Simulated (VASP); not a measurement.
Te, 3 atoms in the cell. It takes space group P3_121 (No. 152, trigonal). The conventional cell has a = 4.530 Å, b = 4.530 Å, c = 5.937 Å, α = 90.00°, β = 90.00°, γ = 120.00°. Within 3.8 Å of Te (site symmetry 2) lie 6 Te at 2.89 to 3.51 Å. 

| Property | Result |
| --- | --- |
| Program | VASP 6.6.1 |
| Task | single point |
| Functional | PBE |
| Potentials or basis | VASP PAW PBE potentials, release 64 (Te) |
| Cutoff | 500 eV |
| k mesh | 8 × 8 × 6 |
| Occupations | methfessel-paxton, width 0.01 eV |
| Spin | no spin polarisation |
| Dipole correction | no |
| Further INCAR settings | ALGO = Normal; EDIFF = 1e-06; NBANDS = 16 |

Potentials or basis: VASP PAW PBE potentials, release 64 (Te).

Run with:

```sh
$ cat potpaw_PBE.64/Te/POTCAR > POTCAR
$ mpirun -np 1 vasp_std > vasp.out
```

Hardware: 1 thread of Intel(R) Xeon(R) Processor (Emerald Rapids) (shared host).

Question: How long does it take, and how much memory?

Answer: It took 97 s on 1 thread of Intel(R) Xeon(R) Processor (Emerald Rapids) (shared host), peak memory 0.26 GiB. Counts: scf iterations 12, k points 50.
